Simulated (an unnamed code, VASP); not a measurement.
# One calculation of Cu12CO, two programs

INCAR

```
PREC     = Accurate       # precision mode
ENCUT    = 520            # plane-wave cutoff, eV
EDIFF    = 1E-6           # SCF threshold, eV
ISMEAR   = 0              # smearing method
SIGMA    = 0.1            # smearing width, eV
LREAL    = F              # projectors in reciprocal space
LASPH    = T              # aspherical terms in the spheres
NELM     = 100            # most SCF steps
ALGO     = Normal         # electronic algorithm
ISIF     = 2              # what is computed and relaxed
LWAVE    = F              # write WAVECAR
LCHARG   = F              # write CHGCAR
LDIPOL   = T            
IDIPOL   = 3            
DIPOL    = 0.5 0.5 0.304
GGA      = PE             # functional
IVDW     = 12             # dispersion correction
NBANDS   = 84             # bands
LUSENCCL = F
```

Contents of KPOINTS:

```
regular mesh
0
Gamma
  6 6 1
```

Contents of POSCAR:

```
Cu12CO
1.0
    5.0393684026      0.0000000000      0.0000000000
   -2.5196842013      4.3642210557      0.0000000000
    0.0000000000      0.0000000000     22.8721942842
Cu O C
12 1 1
Direct
    0.3333333333      0.1666666667      0.1748848383
    0.3333333333      0.6666666667      0.1748848383
    0.8333333333      0.1666666667      0.1748848383
    0.8333333333      0.6666666667      0.1748848383
    0.1666666667      0.3333333333      0.2649977782
    0.1666666667      0.8333333333      0.2649977782
    0.6666666667      0.3333333333      0.2649977782
    0.6666666667      0.8333333333      0.2649977782
    0.0000000000      0.0000000000      0.3551121586
    0.0000000000      0.5000000000      0.3551121586
    0.5000000000      0.0000000000      0.3551121586
    0.5000000000      0.5000000000      0.3551121586
    0.0833333333      0.3333333333      0.5125085131
    0.0833333333      0.3333333333      0.5627879041
```

Input for the unnamed code:

```yaml
crystal:
  lattice:
    - [5.0393684011, 0.0, 0.0]
    - [-2.5196842005, 4.3642210544, 0.0]
    - [0.0, 0.0, 22.8721943999]
  atoms:
    - { symbol: Cu, position: [0.3333333333, 0.1666666667, 0.1748848375] }
    - { symbol: Cu, position: [0.3333333333, 0.6666666667, 0.1748848375] }
    - { symbol: Cu, position: [0.8333333333, 0.1666666667, 0.1748848375] }
    - { symbol: Cu, position: [0.8333333333, 0.6666666667, 0.1748848375] }
    - { symbol: Cu, position: [0.1666666667, 0.3333333333, 0.2649977796] }
    - { symbol: Cu, position: [0.1666666667, 0.8333333333, 0.2649977796] }
    - { symbol: Cu, position: [0.6666666667, 0.3333333333, 0.2649977796] }
    - { symbol: Cu, position: [0.6666666667, 0.8333333333, 0.2649977796] }
    - { symbol: Cu, position: [0.0, 0.0, 0.3551121619] }
    - { symbol: Cu, position: [0.0, 0.5, 0.3551121619] }
    - { symbol: Cu, position: [0.5, 0.0, 0.3551121619] }
    - { symbol: Cu, position: [0.5, 0.5, 0.3551121619] }
    - { symbol: O, position: [0.0833333333, 0.3333333333, 0.5125085156] }
    - { symbol: C, position: [0.0833333333, 0.3333333333, 0.5627879063] }
basis:
  ecutwfc: 420
kpoints:
  mp_grid: { grid: [6, 6, 1] }
hamiltonian:
  xc: pbe
  dispersion: d3bj
scf:
  occupations: { method: gaussian, width: 0.1 }
output:
  forces: true
  eigenvalues: true
efield:
  axis: 3
  dipole_correction: true
  ramp_width: 0.04
```

Alike in both runs: task single point; functional PBE; dispersion D3(BJ); k mesh 6 × 6 × 1; occupations gaussian, width 0.1 eV; no spin polarisation.

|  | VASP | unnamed code |
| --- | --- | --- |
| version | VASP 6.6.1 | unnamed code |
| potentials or method | VASP PAW PBE potentials, release 64 (Cu, O, C) | scalar-relativistic, plane waves, PAW |
| plane-wave cutoff (eV) | 520 | 420 |
| valence electrons in the cell | 142 | 238 |

```tsv
	VASP	unnamed code	unnamed code less VASP
gap on the k mesh at the Fermi level (eV)	none	none	-
rms of the force components (eV/Å)	0.158	0.341	+0.1828
```

Atom by atom the forces differ by 0.184 eV/Å (rms over components). A gap of «none» marks a metal or a gap that the smearing closes. One of these differences is far larger than is usual between the two programs; its cause wasn't traced. VASP's potentials hold 142 valence electrons a cell and the unnamed code's 238, so a difference there can come from the potentials and not from the codes.

Noted on VASP's run: the standard files for N, O and F lose accuracy on very short bonds.

How long it took:

- unnamed code: 40 s of wall time on 4 threads of an Arm Neoverse V2, started by `dft run input.yaml --threads 4 --pin off --max-ram 12288MiB --backend cpu --events-out ev --progress --plain --runs-dir out`.

Each run was timed once on a shared host, so it is rough. A time includes anything else that the run computed. The unnamed code was a development build. These times show the scale of the cost.
